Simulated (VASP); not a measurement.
# NiH3 (P6_3/mmc) in VASP: single point with PBEsol

Aim: the single point of NiH3 with PBEsol.

Everything below comes from runs of VASP 6.6.1. Logs are shortened: lines on timing, memory, paths and dates and some standing lists are left out, and cuts for length are marked.

**1. The cell of the first run**

The structure is hexagonal, space group P6_3/mmc (No. 194). Conventional cell: a = 5.089 Å, b = 5.089 Å, c = 2.332 Å, α = 90.00°, β = 90.00°, γ = 120.00°. Within 2.2 Å of Ni (site symmetry -6m2) lie 6 H at 1.62 Å. Within 2.2 Å of H (site symmetry mm2) lie 2 Ni at 1.62 Å and 6 H at 1.95 to 2.16 Å.

**2. Single point, PBEsol, collinear spin, ferromagnetic start**

INCAR

```
SYSTEM = NiH3
  PREC = Accurate
  ENCUT = 690
  EDIFF = 1E-6
  ISMEAR = -1
  SIGMA = 0.02
  LREAL = .FALSE.
  LASPH = .TRUE.
  NELM = 200
  ALGO = Normal
  ISIF = 2
  LWAVE = .FALSE.
  LCHARG = .FALSE.
  ISPIN = 2
  MAGMOM = 1.5 1.5 0 0 0 0 0 0
  LORBIT = 11
  LMAXMIX = 4
  GGA = PS
  NBANDS = 35
  GGA_COMPAT = .FALSE.
```

KPOINTS

```
regular mesh
0
G
  6 6 10
  0 0 0
```

POSCAR

```
NiH3
1.0
    5.0892345600      0.0000000029      0.0000000000
   -2.5446172825      4.4074064133      0.0000000000
    0.0000000000      0.0000000000      2.3317846302
Ni H
2 6
Direct
    0.6666666667      0.3333333333      0.2500000000
    0.3333333333      0.6666666667      0.7500000000
    0.4116690069      0.2058345034      0.7500000000
    0.7941654966      0.2058345034      0.7500000000
    0.7941654966      0.5883309931      0.7500000000
    0.5883309931      0.7941654966      0.2500000000
    0.2058345034      0.7941654966      0.2500000000
    0.2058345034      0.4116690069      0.2500000000
```

Potentials or basis: VASP PAW PBE potentials, release 64 (Ni_sv_GW, H).

Started as:

```sh
$ cat potpaw_PBE.64/Ni_sv_GW/POTCAR potpaw_PBE.64/H/POTCAR > POTCAR
$ mpirun -np 1 vasp_std > vasp.out
```

OUTCAR:

```text
SYSTEM = NiH3
   PREC = Accurate
   ENCUT = 690
   EDIFF = 1E-6
   ISMEAR = -1
   LREAL = .FALSE.
   LASPH = .TRUE.
   NELM = 200
   ISIF = 2
   ISPIN = 2
   LORBIT = 11
   GGA = PS

 ion  position               nearest neighbor table
   1  0.667  0.333  0.250-   5 1.62   5 1.62   4 1.62   4 1.62   3 1.62   3 1.62
   2  0.333  0.667  0.750-   8 1.62   8 1.62   7 1.62   7 1.62   6 1.62   6 1.62
   3  0.412  0.206  0.750-   1 1.62   1 1.62
   4  0.794  0.206  0.750-   1 1.62   1 1.62
   5  0.794  0.588  0.750-   1 1.62   1 1.62
   6  0.588  0.794  0.250-   2 1.62   2 1.62
   7  0.206  0.794  0.250-   2 1.62   2 1.62
   8  0.206  0.412  0.250-   2 1.62   2 1.62

  LATTYP: Found a hexagonal cell.
 ALAT       =     5.0892345600
 C/A-ratio  =     0.4581798309

  Lattice vectors:

 A1 = (   5.0892345600,   0.0000000029,   0.0000000000)
 A2 = (  -2.5446172825,   4.4074064133,   0.0000000000)
 A3 = (   0.0000000000,   0.0000000000,   2.3317846302)

Analysis of symmetry for initial positions (statically):
=====================================================================
 Subroutine PRICEL returns:
 Original cell was already a primitive cell.

 Routine SETGRP: Setting up the symmetry group for a
 hexagonal supercell.

 Subroutine GETGRP returns: Found 24 space group operations
 (whereof 12 operations were pure point group operations)
 out of a pool of 24 trial point group operations.

The static configuration has the point symmetry D_3d.
 The point group associated with its full space group is D_6h.

Analysis of symmetry for dynamics (positions and initial velocities):
=====================================================================
 Subroutine PRICEL returns:
 Original cell was already a primitive cell.

 Routine SETGRP: Setting up the symmetry group for a
 hexagonal supercell.

 Subroutine GETGRP returns: Found 24 space group operations
 (whereof 12 operations were pure point group operations)
 out of a pool of 24 trial point group operations.

The dynamic configuration has the point symmetry D_3d.
 The point group associated with its full space group is D_6h.

Analysis of structural, dynamic, and magnetic symmetry:
=====================================================================
 Subroutine PRICEL returns:
 Original cell was already a primitive cell.

 Routine SETGRP: Setting up the symmetry group for a
 hexagonal supercell.

 Subroutine GETGRP returns: Found 24 space group operations
 (whereof 12 operations were pure point group operations)
 out of a pool of 24 trial point group operations.

The overall configuration has the point symmetry D_3d.
 The point group associated with its full space group is D_6h.

 Subroutine INISYM returns: Found 24 space group operations
 (whereof 12 operations are pure point group operations),
 and found     1 'primitive' translations

----------------------------------------------------------------------------------------

                                     Primitive cell

  volume of cell :      52.3027

  direct lattice vectors                    reciprocal lattice vectors
     5.089234560  0.000000003  0.000000000     0.196493203  0.113445404  0.000000000
    -2.544617282  4.407406413  0.000000000    -0.000000000  0.226890807  0.000000000
     0.000000000  0.000000000  2.331784630     0.000000000  0.000000000  0.428856073

  length of vectors
     5.089234560  5.089234560  2.331784630     0.226890807  0.226890807  0.428856073

  position of ions in fractional coordinates (direct lattice)
     0.666666667  0.333333333  0.250000000
     0.333333333  0.666666667  0.750000000
     0.411669007  0.205834503  0.750000000
     0.794165497  0.205834503  0.750000000
     0.794165497  0.588330993  0.750000000
     0.588330993  0.794165497  0.250000000
     0.205834503  0.794165497  0.250000000
     0.205834503  0.411669007  0.250000000

  ion indices of the primitive-cell ions
   primitive index   ion index
                 1           1
[... 65 lines left out ...]
   dimension x,y,z NGXF=    96 NGYF=   96 NGZF=   40
   ions per type =               2   6
   NGX,Y,Z   is equivalent  to a cutoff of  15.68, 15.68, 14.26 a.u.
   NGXF,Y,Z  is equivalent  to a cutoff of  31.36, 31.36, 28.52 a.u.
 SYSTEM =  NiH3
   PREC   = accura    normal or accurate (medium, high low for compatibility)
   ISTART =      0    job   : 0-new  1-cont  2-samecut
   ICHARG =      2    charge: 1-file 2-atom 10-const
   ISPIN  =      2    spin polarized calculation?
   LNONCOLLINEAR =      F non collinear calculations
   LSORBIT =      F    spin-orbit coupling
   LASPH  =      T    aspherical Exc in radial PAW
   ENCUT  =  690.0 eV  50.71 Ry    7.12 a.u.  10.90 10.90  4.99*2*pi/ulx,y,z
   NELM   =    200;   NELMIN=  2; NELMDL= -5     # of ELM steps
   EDIFF  = 0.1E-05   stopping-criterion for ELM
   LREAL  =      F    real-space projection
   EDIFFG = 0.1E-04   stopping-criterion for IOM
   NSW    =      0    number of steps for IOM
   IBRION =     -1    ionic relax: 0-MD 1-quasi-New 2-CG
   NFREE  =      0    steps in history (QN), initial steepest desc. (CG)
   ISIF   =      2    stress and relaxation
   ISYM   =      2    0-nonsym 1-usesym 2-fastsym
   POTIM  = 0.5000    time-step for ionic-motion
   TEBEG  =    0.0;   TEEND  =   0.0 temperature during run
   PSTRESS=    0.0 pullay stress
   NELECT =      42.0000    total number of electrons
   NUPDOWN=      -1.0000    fix difference up-down
   EMIN   =  10.00;   EMAX   =-10.00  energy-range for DOS
   EFERMI =   0.00;   METHOD = LEGACY
   ISMEAR =    -1;   SIGMA  =   0.02  broadening in eV -4-tet -1-fermi 0-gaus
   EFERMI_NEDOS =   21; number of points for ismear=-14 and -15
   IALGO  =     38    algorithm
   IMIX   =      4    mixing-type and parameters
     AMIX     =   0.40;   BMIX     =  1.00
     AMIX_MAG =   1.60;   BMIX_MAG =  1.00
  volume/ion in A,a.u.               =       6.54        44.12
  Fermi-wavevector in a.u.,A,eV,Ry     =   1.521656  2.875514 31.503449  2.315438
  Thomas-Fermi vector in A             =   2.630342
   LORBIT       =     11    0 simple, 1 ext, 2 COOP (PROOUT), +10 PAW based schemes
   GGA     = PS    functional components
   LHFCALC =     F    Hartree Fock is set to
   AEXX    =    0.0000 exact exchange contribution
   IVDW    =     0    specifies the selected vdW correction
   LEPSILON=     F    determine dielectric tensor
   LRPA    =     F    only Hartree local field effects (RPA)
 spin polarized calculation
  energy-cutoff  :      690.00
  volume of cell :       52.30
 maximum number of plane-waves:      2174
 NGX is ok and might be reduce to    48

 number of electron      41.9999949 magnetization      -0.0002949

 number of electron      41.9999949 magnetization       0.0000684

 Free energy of the ion-electron system (eV)
  ---------------------------------------------------
  ext. energy  EPLUGINS =         0.00000000
  ---------------------------------------------------
  free energy    TOTEN  =       -32.19250382 eV

  energy without entropy =      -32.19060225  energy(sigma->0) =      -32.19155304

 E-fermi :   3.0450     XC(G=0): -10.7460

 val. band max:        3.0357926239   @ k =   0.1667   0.0000   0.0000
 cond. band min:       3.0771378401   @ k =   0.0000   0.0000   0.1000
 fundamental gap:      0.0413452161
 Fermi energy:         3.0450476352

 spin component 1

 k-point     1 :       0.0000    0.0000    0.0000
  band No.  band energies     occupation
      1    -100.6283      1.00000
      2    -100.6274      1.00000
      3     -61.1969      1.00000
      4     -61.1956      1.00000
      5     -61.1052      1.00000
      6     -61.1052      1.00000
[... 853 lines left out ...]
     32      17.2112      0.00000
     33      17.7876      0.00000

 [... further k-points ...]

 spin component 2

 k-point     1 :       0.0000    0.0000    0.0000
  band No.  band energies     occupation
      1    -100.6283      1.00000
      2    -100.6274      1.00000
      3     -61.1969      1.00000
      4     -61.1956      1.00000
      5     -61.1052      1.00000
      6     -61.1052      1.00000
[... 853 lines left out ...]
     32      17.2112      0.00000
     33      17.7877      0.00000

 [... further k-points ...]

 [bands above 33 left out]

------------------------ aborting loop because EDIFF is reached ----------------------------------------

  FORCE on cell =-STRESS in cart. coord.  units (eV):
  Direction    XX          YY          ZZ          XY          YZ          ZX
  --------------------------------------------------------------------------------------
  -------------------------------------------------------------------------------------
  Total       -0.0342822     -0.0342822     -0.2879649     -0.0000000     -0.0000000      0.0000000
  in kB       -1.0501603     -1.0501603     -8.8211690     -0.0000000     -0.0000000      0.0000000
  external PRESSURE =      -3.6404965 kB  Pullay stress =       0.0000000 kB

 VOLUME and BASIS-vectors are now :
 -----------------------------------------------------------------------------
  energy-cutoff  :      690.00
  volume of cell :       52.30
      direct lattice vectors                 reciprocal lattice vectors
     5.089234560  0.000000003  0.000000000     0.196493203  0.113445404  0.000000000
    -2.544617282  4.407406413  0.000000000    -0.000000000  0.226890807  0.000000000
     0.000000000  0.000000000  2.331784630     0.000000000  0.000000000  0.428856073

 POSITION                                       TOTAL-FORCE (eV/Angst)
 -----------------------------------------------------------------------------------
      2.54462      1.46914      0.58295         0.000000     -0.000000     -0.000000
     -0.00000      2.93827      1.74884        -0.000000     -0.000000     -0.000000
      1.57131      0.90720      1.74884        -0.004899     -0.002829     -0.000000
      3.51792      0.90720      1.74884         0.004899     -0.002829     -0.000000
      2.54462      2.59301      1.74884        -0.000000      0.005657     -0.000000
      0.97331      3.50021      0.58295         0.004899      0.002829      0.000000
     -0.97331      3.50021      0.58295        -0.004899      0.002829      0.000000
     -0.00000      1.81439      0.58295         0.000000     -0.005657      0.000000
 -----------------------------------------------------------------------------------
    total drift:                               -0.000000     -0.000000     -0.000000

  FREE ENERGIE OF THE ION-ELECTRON SYSTEM (eV)
  ---------------------------------------------------
  free  energy   TOTEN  =       -32.1925038235 eV

  energy  without entropy=      -32.1906022496  energy(sigma->0) =      -32.19155304

 total charge

# of ion       s       p       d       f       tot
--------------------------------------------------
    1        2.245   6.389   7.874   0.007  16.515
    2        2.245   6.389   7.874   0.007  16.515
    3        0.492   0.024   0.000   0.000   0.516
    4        0.492   0.024   0.000   0.000   0.516
    5        0.492   0.024   0.000   0.000   0.516
    6        0.492   0.024   0.000   0.000   0.516
    7        0.492   0.024   0.000   0.000   0.516
    8        0.492   0.024   0.000   0.000   0.516
--------------------------------------------------
tot          7.441  12.921  15.748   0.014  36.125

 magnetization (x)

# of ion       s       p       d       f       tot
--------------------------------------------------
    1       -0.000  -0.000   0.000   0.000   0.000
    2       -0.000  -0.000   0.000   0.000   0.000
    3        0.000   0.000   0.000   0.000   0.000
    4        0.000   0.000   0.000   0.000   0.000
    5        0.000   0.000   0.000   0.000   0.000
    6        0.000   0.000   0.000   0.000   0.000
    7        0.000   0.000   0.000   0.000   0.000
    8        0.000   0.000   0.000   0.000   0.000
--------------------------------------------------
tot         -0.000  -0.000   0.000   0.000   0.000
```

Wall time 7.3 min (1 thread of Intel Xeon Platinum 8259CL at 2.50GHz (Skylake/Cascade Lake), shared host); peak memory 0.36 GiB.

Results:

| Item | Value |
| --- | --- |
| Free energy | -32.1925 eV |
| Pressure | -0.4 GPa |
| Largest force | 0.006 eV/Å |
| Band gap on the k mesh | zero (filled and empty bands overlap) |
| Net moment | 0.00 μB per cell |
| Valence electrons inside the program's atomic spheres | Ni 16.52; H 0.52 |

Forces on the atoms (eV/Å):
```
Ni   0.000  0.000  0.000
Ni   0.000  0.000  0.000
H   -0.005 -0.003  0.000
H    0.005 -0.003  0.000
H    0.000  0.006  0.000
H    0.005  0.003  0.000
H   -0.005  0.003  0.000
H    0.000 -0.006  0.000
```

Levels at points of the mesh, in eV from the Fermi level:
Spin up:
```csv
k point,band 18,band 19,band 20,band 21,band 22,band 23,band 24,band 25
"(0.00, 0.00, 0.00)",-1.85,-1.85,-1.72,-1.72,-1.59,-0.22,-0.22,4.08
"(0.50, 0.00, 0.00)",-1.86,-1.82,-1.75,-1.71,-0.89,0.74,0.99,6.00
"(0.00, 0.00, 0.50)",-2.08,-1.20,-1.20,3.75,3.75,3.75,3.75,5.31
"(0.50, 0.00, 0.50)",-2.12,-1.55,-1.55,2.41,2.41,3.38,3.38,4.98
```
Spin down:
```
           k point  band 19  band 20  band 21  band 22  band 23  band 24
(0.00, 0.00, 0.00)    -1.85    -1.72    -1.72    -1.59    -0.22    -0.22
(0.50, 0.00, 0.00)    -1.82    -1.75    -1.71    -0.89     0.74     0.99
(0.00, 0.00, 0.50)    -1.20    -1.20     3.75     3.75     3.75     3.75
(0.50, 0.00, 0.50)    -1.55    -1.55     2.41     2.41     3.38     3.38
```

Caveat: the moments typed at the start vanished in this run; the PAW data sets were made with another functional, which shifts forces and pressure a little.

The gap in the log of VASP goes by the Fermi energy; the results here count the filled bands.